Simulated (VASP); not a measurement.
A run of VASP 6.6.1:

Contents of POSCAR:

```
Al16Au
1.0
    5.7275650000      0.0000000000      0.0000000000
    0.0000000000      5.7275650000      0.0000000000
    0.0000000000      0.0000000000     17.0750000000
Al Au
16 1
Direct
    0.2499999564      0.2499999564      0.0585652123
    0.7500000436      0.2499999564      0.0585652123
    0.2499999564      0.7500000436      0.0585652123
    0.7500000436      0.7500000436      0.0585652123
    0.0028925032      0.0009250004      0.1781677892
    0.5056810355      0.0037778707      0.1773825476
    0.0031142379      0.4994031495      0.1782162811
    0.5053744480      0.4966714476      0.1774775403
    0.2622494900      0.2500711908      0.2927195315
    0.7588477826      0.2501275848      0.2914744363
    0.2642992266      0.7507464341      0.2877099854
    0.7569953375      0.7503871191      0.2918559883
    0.0319291008     -0.0138571976      0.4079529722
    0.5164135195     -0.0061612570      0.4134947584
    0.0336303473      0.5161617546      0.4071654466
    0.5175604293      0.5056068329      0.4137058858
    0.8202471731      0.2535189038      0.4970289898
```

The input INCAR.step1:

```
ALGO = Normal
EDIFF = 1E-4
ENCUT = 520
GGA = PE
ISMEAR = 0
LASPH = T
LCHARG = F
LREAL = Auto
LWAVE = T
NBANDS = 44
NELM = 80
PREC = Accurate
SIGMA = 0.05
```

File INCAR.step2:

```
ALGO = Normal
EDIFF = 1E-6
ENCUT = 520
ISIF = 2
ISMEAR = 0
ISTART = 1
LASPH = T
LCHARG = F
LMIXTAU = T
LREAL = Auto
LWAVE = F
METAGGA = R2SCAN
NBANDS = 44
NELM = 80
PREC = Accurate
SIGMA = 0.05
```

The input KPOINTS:

```
k-points
0
Gamma
  4 4 1
```

Potentials or basis: VASP PAW PBE potentials, release 64 (Al, Au).

Run with:

```sh
$ cat potpaw_PBE.64/Al/POTCAR potpaw_PBE.64/Au/POTCAR > POTCAR
$ cp INCAR.step1 INCAR
$ mpirun -np 1 vasp_std > vasp.out
$ cp INCAR.step2 INCAR
$ mpirun -np 1 vasp_std > vasp.out
```

Hardware: 1 thread of Intel(R) Xeon(R) Platinum 8259CL CPU @ 2.50GHz (Skylake/Cascade Lake), with other jobs on the host.

Question: Estimate the wall time of this run.

Answer: It took 49 min on 1 thread of Intel(R) Xeon(R) Platinum 8259CL CPU @ 2.50GHz (Skylake/Cascade Lake), with other jobs on the host, peak memory 0.75 GiB. Counts: k points 10.
